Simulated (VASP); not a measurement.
# SiC8 in VASP: single point with PBE+D3(BJ)

Aim: the single point of SiC8 with PBE+D3(BJ).

Program: VASP 6.6.1. These are calculated values, not measurements. Logs are shortened: lines on timing, memory, paths and dates and some standing lists are left out, and cuts for length are marked.

## (1) The cell of the first run

The cell holds a slab with vacuum, 9 atoms: a = 4.931 Å, b = 4.931 Å, c = 17.300 Å, α = 90.00°, β = 90.00°, γ = 120.00°.

## (2) Single point, PBE+D3(BJ), collinear spin

INCAR reads:

```
ALGO = Normal
DIPOL = 0.5 0.5 0.252
EDIFF = 1E-6
ENCUT = 520
GGA = PE
IDIPOL = 3
ISIF = 2
ISMEAR = 0
ISPIN = 2
IVDW = 12
LASPH = True
LCHARG = False
LDIPOL = True
LORBIT = 11
LREAL = False
LWAVE = False
MAGMOM = 0 0 0 0 0 0 0 0 2
NBANDS = 32
NELM = 150
PREC = Accurate
SIGMA = 0.1
```

KPOINTS reads:

```
k-points
0
Gamma
  6 6 1
```

POSCAR reads:

```
SiC8
1.0
    4.9313354216      0.0000000001      0.0000000000
   -2.4656677109      4.2706617497      0.0000000000
    0.0000000000      0.0000000000     17.3000330561
C Si
8 1
Direct
    0.3333333333      0.1666666667      0.2312153418
    0.3333333333      0.6666666667      0.2312153418
    0.8333333333      0.1666666667      0.2312153418
    0.8333333333      0.6666666667      0.2312153418
    0.1666666667      0.3333333333      0.2312134310
    0.1666666667      0.8333333333      0.2312134310
    0.6666666667      0.3333333333      0.2312134310
    0.6666666667      0.8333333333      0.2312134310
    0.3333333333      0.2500000000      0.4219664224
```

Potentials or basis: VASP PAW PBE potentials, release 64 (C, Si).

Run with:

```
$ cat potpaw_PBE.64/C/POTCAR potpaw_PBE.64/Si/POTCAR > POTCAR
$ mpirun -np 1 vasp_std > vasp.out
```

OUTCAR:

```text
EDIFF = 1E-6
   ENCUT = 520
   GGA = PE
   ISIF = 2
   ISMEAR = 0
   ISPIN = 2
   IVDW = 12
   LASPH = True
   LORBIT = 11
   LREAL = False
   NELM = 150
   PREC = Accurate
 IVDW          = 12

 ion  position               nearest neighbor table
   1  0.333  0.167  0.231-   5 1.42   7 1.42   6 1.42
   2  0.333  0.667  0.231-   6 1.42   8 1.42   5 1.42
   3  0.833  0.167  0.231-   7 1.42   5 1.42   8 1.42
   4  0.833  0.667  0.231-   8 1.42   6 1.42   7 1.42
   5  0.167  0.333  0.231-   1 1.42   3 1.42   2 1.42
   6  0.167  0.833  0.231-   2 1.42   4 1.42   1 1.42
   7  0.667  0.333  0.231-   3 1.42   1 1.42   4 1.42
   8  0.667  0.833  0.231-   4 1.42   2 1.42   3 1.42
   9  0.333  0.250  0.422-

  LATTYP: Found a hexagonal cell.
 ALAT       =     4.9313354216
 C/A-ratio  =     3.5081842092

  Lattice vectors:

 A1 = (   4.9313354216,   0.0000000001,   0.0000000000)
 A2 = (  -2.4656677109,   4.2706617497,   0.0000000000)
 A3 = (   0.0000000000,   0.0000000000,  17.3000330561)

Analysis of symmetry for initial positions (statically):
=====================================================================
 Subroutine PRICEL returns:
 Original cell was already a primitive cell.

 Routine SETGRP: Setting up the symmetry group for a
 hexagonal supercell.

 Subroutine GETGRP returns: Found  1 space group operations
 (whereof  1 operations were pure point group operations)
 out of a pool of 24 trial point group operations.

The static configuration has the point symmetry C_1 .

Analysis of symmetry for dynamics (positions and initial velocities):
=====================================================================
 Subroutine PRICEL returns:
 Original cell was already a primitive cell.

 Routine SETGRP: Setting up the symmetry group for a
 hexagonal supercell.

 Subroutine GETGRP returns: Found  1 space group operations
 (whereof  1 operations were pure point group operations)
 out of a pool of 24 trial point group operations.

The dynamic configuration has the point symmetry C_1 .

Analysis of structural, dynamic, and magnetic symmetry:
=====================================================================
 Subroutine PRICEL returns:
 Original cell was already a primitive cell.

 Routine SETGRP: Setting up the symmetry group for a
 hexagonal supercell.

 Subroutine GETGRP returns: Found  1 space group operations
 (whereof  1 operations were pure point group operations)
 out of a pool of 24 trial point group operations.

The overall configuration has the point symmetry C_1 .

 Subroutine INISYM returns: Found  1 space group operations
 (whereof  1 operations are pure point group operations),
 and found     1 'primitive' translations

----------------------------------------------------------------------------------------

                                     Primitive cell

  volume of cell :     364.3398

  direct lattice vectors                    reciprocal lattice vectors
     4.931335422  0.000000000  0.000000000     0.202784827  0.117077874  0.000000000
    -2.465667711  4.270661750  0.000000000    -0.000000000  0.234155749  0.000000000
     0.000000000  0.000000000 17.300033056     0.000000000  0.000000000  0.057803358

  length of vectors
     4.931335422  4.931335422 17.300033056     0.234155749  0.234155749  0.057803358

  position of ions in fractional coordinates (direct lattice)
     0.333333333  0.166666667  0.231215342
     0.333333333  0.666666667  0.231215342
     0.833333333  0.166666667  0.231215342
     0.833333333  0.666666667  0.231215342
     0.166666667  0.333333333  0.231213431
     0.166666667  0.833333333  0.231213431
     0.666666667  0.333333333  0.231213431
     0.666666667  0.833333333  0.231213431
     0.333333333  0.250000000  0.421966422
[... 66 lines left out ...]
   ions per type =               8   1
   NGX,Y,Z   is equivalent  to a cutoff of  13.48, 13.48, 13.45 a.u.
   NGXF,Y,Z  is equivalent  to a cutoff of  26.97, 26.97, 26.91 a.u.
 SYSTEM =  unknown system
   PREC   = accura    normal or accurate (medium, high low for compatibility)
   ISTART =      0    job   : 0-new  1-cont  2-samecut
   ICHARG =      2    charge: 1-file 2-atom 10-const
   ISPIN  =      2    spin polarized calculation?
   LNONCOLLINEAR =      F non collinear calculations
   LSORBIT =      F    spin-orbit coupling
   LASPH  =      T    aspherical Exc in radial PAW
   ENCUT  =  520.0 eV  38.22 Ry    6.18 a.u.   9.17  9.17 32.17*2*pi/ulx,y,z
   NELM   =    150;   NELMIN=  2; NELMDL= -5     # of ELM steps
   EDIFF  = 0.1E-05   stopping-criterion for ELM
   LREAL  =      F    real-space projection
   EDIFFG = 0.1E-04   stopping-criterion for IOM
   NSW    =      0    number of steps for IOM
   IBRION =     -1    ionic relax: 0-MD 1-quasi-New 2-CG
   NFREE  =      0    steps in history (QN), initial steepest desc. (CG)
   ISIF   =      2    stress and relaxation
   ISYM   =      2    0-nonsym 1-usesym 2-fastsym
   POTIM  = 0.5000    time-step for ionic-motion
   TEBEG  =    0.0;   TEEND  =   0.0 temperature during run
   PSTRESS=    0.0 pullay stress
   NELECT =      36.0000    total number of electrons
   NUPDOWN=      -1.0000    fix difference up-down
   EMIN   =  10.00;   EMAX   =-10.00  energy-range for DOS
   EFERMI =   0.00;   METHOD = LEGACY
   ISMEAR =     0;   SIGMA  =   0.10  broadening in eV -4-tet -1-fermi 0-gaus
   EFERMI_NEDOS =   21; number of points for ismear=-14 and -15
   IALGO  =     38    algorithm
   IMIX   =      4    mixing-type and parameters
     AMIX     =   0.40;   BMIX     =  1.00
     AMIX_MAG =   1.60;   BMIX_MAG =  1.00
  volume/ion in A,a.u.               =      40.48       273.19
  Fermi-wavevector in a.u.,A,eV,Ry     =   0.756845  1.430229  7.793606  0.572814
  Thomas-Fermi vector in A             =   1.855057
   LORBIT       =     11    0 simple, 1 ext, 2 COOP (PROOUT), +10 PAW based schemes
   GGA     = PE    functional components
   LHFCALC =     F    Hartree Fock is set to
   AEXX    =    0.0000 exact exchange contribution
   IVDW    =    12    specifies the selected vdW correction
   LEPSILON=     F    determine dielectric tensor
   LRPA    =     F    only Hartree local field effects (RPA)
 spin polarized calculation
 Gauss-broadening in eV      SIGMA  =   0.10
  energy-cutoff  :      520.00
  volume of cell :      364.34
 maximum number of plane-waves:      9846
 NGX is ok and might be reduce to    40
   NGX = 19   NGY = 19   NGZ = 65

 dipolmoment           0.000000      0.000000     -0.012369 electrons x Angstroem

 number of electron      35.9999998 magnetization       1.9428189

 dipolmoment           0.000000      0.000000      0.032823 electrons x Angstroem

 Free energy of the ion-electron system (eV)
  ---------------------------------------------------
  ext. energy  EPLUGINS =         0.00000000
  ---------------------------------------------------
  free energy    TOTEN  =       -74.90353163 eV

  energy without entropy =      -74.87441043  energy(sigma->0) =      -74.88897103

 E-fermi :  -1.9683     XC(G=0):  -3.5065

 val. band max:       -1.9692904403   @ k =   0.3333   0.3333   0.0000
 cond. band min:      -1.9656021945   @ k =   0.3333   0.1667   0.0000
 fundamental gap:      0.0036882458
 Fermi energy:        -1.9682879661

 spin component 1

 k-point     1 :       0.0000    0.0000    0.0000
  band No.  band energies     occupation
      1     -21.5103      1.00000
      2     -16.2766      1.00000
      3     -16.2652      1.00000
      4     -16.2585      1.00000
      5     -15.2278      1.00000
      6     -15.2252      1.00000
[... 649 lines left out ...]
     29       4.4001      0.00000
     30       4.6937      0.00000
 Fermi energy:        -1.9682879661

 spin component 2

 k-point     1 :       0.0000    0.0000    0.0000
  band No.  band energies     occupation
      1     -21.5083      1.00000
      2     -16.2766      1.00000
      3     -16.2631      1.00000
      4     -16.2538      1.00000
      5     -15.2253      1.00000
      6     -15.2230      1.00000
[... 649 lines left out ...]
     29       4.6678      0.00000
     30       5.3156      0.00000
 [bands above 30 left out]

------------------------ aborting loop because EDIFF is reached ----------------------------------------

 vacuum level on the upper side and lower side of the slab       (xc-potential included)        -0.099        -0.309

 Edisp (eV)   -0.97387

 E8    (eV) :    -0.3146

  FORCE on cell =-STRESS in cart. coord.  units (eV):
  Direction    XX          YY          ZZ          XY          YZ          ZX
  --------------------------------------------------------------------------------------
  -------------------------------------------------------------------------------------
  Total      -0.43728    -0.42456    -0.21238     0.00833     0.03424     0.00435
  in kB      -1.92294    -1.86697    -0.93394     0.03661     0.15058     0.01913
  external pressure =       -1.57 kB  Pullay stress =        0.00 kB

 VOLUME and BASIS-vectors are now :
 -----------------------------------------------------------------------------
  energy-cutoff  :      520.00
  volume of cell :      364.34
      direct lattice vectors                 reciprocal lattice vectors
     4.931335422  0.000000000  0.000000000     0.202784827  0.117077874  0.000000000
    -2.465667711  4.270661750  0.000000000    -0.000000000  0.234155749  0.000000000
     0.000000000  0.000000000 17.300033056     0.000000000  0.000000000  0.057803358

 POSITION                                       TOTAL-FORCE (eV/Angst)
 -----------------------------------------------------------------------------------
      1.23283      0.71178      4.00003         0.022021     -0.033868      0.088731
     -0.00000      2.84711      4.00003        -0.019834      0.034240     -0.012199
      3.69850      0.71178      4.00003        -0.024717      0.007228     -0.029896
      2.46567      2.84711      4.00003        -0.001061      0.014197      0.004198
      0.00000      1.42355      4.00000        -0.091391      0.034712      0.014994
     -1.23283      3.55888      4.00000         0.013580     -0.082554     -0.032444
      2.46567      1.42355      4.00000         0.093286      0.023439     -0.012855
      1.23283      3.55888      4.00000         0.006797     -0.007812      0.027338
      1.02736      1.06767      7.30003         0.001319      0.010417     -0.047866
 -----------------------------------------------------------------------------------
    total drift:                                0.000007      0.000045      0.000209

  FREE ENERGIE OF THE ION-ELECTRON SYSTEM (eV)
  ---------------------------------------------------
  free  energy   TOTEN  =       -75.8774059661 eV

  energy  without entropy=      -75.8482847578  energy(sigma->0) =      -75.86284536

 vacuum level on the upper side and lower side of the slab         2.226         2.054

 total charge

# of ion       s       p       d       tot
------------------------------------------
    1        0.864   1.784   0.000   2.648
    2        0.863   1.787   0.000   2.649
    3        0.863   1.787   0.000   2.650
    4        0.863   1.786   0.000   2.649
    5        0.863   1.785   0.000   2.649
    6        0.863   1.787   0.000   2.650
    7        0.863   1.786   0.000   2.649
    8        0.863   1.786   0.000   2.649
    9        0.953   0.549   0.000   1.502
--------------------------------------------------
tot          7.857  14.839   0.000  22.696

 magnetization (x)

# of ion       s       p       d       tot
------------------------------------------
    1        0.000  -0.004   0.000  -0.003
    2        0.000   0.001   0.000   0.001
    3        0.000   0.001   0.000   0.002
    4        0.000   0.000   0.000   0.000
    5        0.001  -0.000   0.000   0.000
    6        0.000   0.002   0.000   0.003
    7        0.000   0.001   0.000   0.002
    8        0.000   0.001   0.000   0.001
    9        0.007   0.541   0.000   0.548
--------------------------------------------------
tot          0.010   0.544   0.000   0.554
```

Wall time 11 min (1 thread of AMD EPYC 9R45 (Zen 5), shared host); peak memory 0.84 GiB.

What came out:

```yaml
Free_energy: -75.8774 eV
Largest_force: 0.099 eV/Å
Net_moment: 1.94 μB per cell
Site_moments: C -0.00, +0.00 (each value once); Si +0.55 μB
Valence_electrons_inside_the_program's_atomic_spheres: C 2.65; Si 1.50
Dispersion_energy_per_atom: -0.108 eV
```

Forces in eV/Å, atoms in the order of the input:
```
C    0.022 -0.034  0.089
C   -0.020  0.034 -0.012
C   -0.025  0.007 -0.030
C   -0.001  0.014  0.004
C   -0.091  0.035  0.015
C    0.014 -0.083 -0.032
C    0.093  0.023 -0.013
C    0.007 -0.008  0.027
Si   0.001  0.010 -0.048
```

Levels at points of the mesh, in eV from the Fermi level:
Spin up:
| k point | band 16 | band 17 | band 18 | band 19 | band 20 | band 21 | band 22 | band 23 |
| --- | --- | --- | --- | --- | --- | --- | --- | --- |
| (0.00, 0.00, 0.00) | -2.41 | -2.38 | -0.33 | 0.31 | 0.37 | 1.66 | 1.69 | 1.72 |
| (0.50, 0.00, 0.00) | -2.81 | -2.79 | -0.91 | 0.01 | 0.13 | 2.79 | 2.79 | 4.88 |
| (0.00, 0.50, 0.00) | -2.80 | -2.80 | -0.91 | 0.01 | 0.13 | 2.79 | 2.79 | 4.88 |
| (0.50, 0.50, 0.00) | -2.82 | -2.78 | -0.90 | 0.02 | 0.13 | 2.78 | 2.79 | 4.88 |
Spin down:
```
           k point  band 14  band 15  band 16  band 17  band 18  band 19  band 20  band 21
(0.00, 0.00, 0.00)    -3.06    -2.43    -2.40    -2.37     1.07     1.46     1.51     1.71
(0.50, 0.00, 0.00)    -5.08    -5.06    -2.79    -2.77     0.48     1.58     1.72     2.79
(0.00, 0.50, 0.00)    -5.08    -5.06    -2.78    -2.78     0.49     1.58     1.71     2.80
(0.50, 0.50, 0.00)    -5.07    -5.06    -2.79    -2.77     0.47     1.59     1.74     2.78
```

Caveat: a moment this small can come from the mesh or the smearing.
